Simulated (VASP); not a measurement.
# TiB2: single point with PBE

Crystal: TiB2.

```
CELL_PARAMETERS angstrom
3.03188 0.00000 0.00000
-1.51594 2.62569 0.00000
0.00000 0.00000 3.22527
ATOMIC_POSITIONS crystal
Ti 0.00000 0.00000 0.00000
B 0.33333 0.66667 0.50000
B 0.66667 0.33333 0.50000
```

```
Program             : VASP 6.6.1
Task                : single point
Functional          : PBE
Potentials or basis : VASP PAW PBE potentials, release 64 (Ti_sv, B)
Cutoff              : 500 eV
k mesh              : 10 × 10 × 9
Occupations         : fermi-dirac, width 0.1 eV
Spin                : no spin polarisation
```

The pressure is 0.3 GPa and the band gap on the k mesh is zero (bands 9 and 10 overlap by 0.34 eV).

Levels at points of the mesh, in eV from the Fermi level:
```tsv
k point	band 6	band 7	band 8	band 9	band 10	band 11	band 12	band 13
(0.00, 0.00, 0.00)	-2.56	-2.56	-2.26	-2.06	1.94	1.94	3.71	3.71
(0.50, 0.00, 0.00)	-9.19	-3.22	-3.16	-2.21	1.39	2.78	3.26	3.42
```

It took 19 s on 1 thread of Intel Xeon 8481C, with other jobs on the host, peak memory 0.15 GiB.
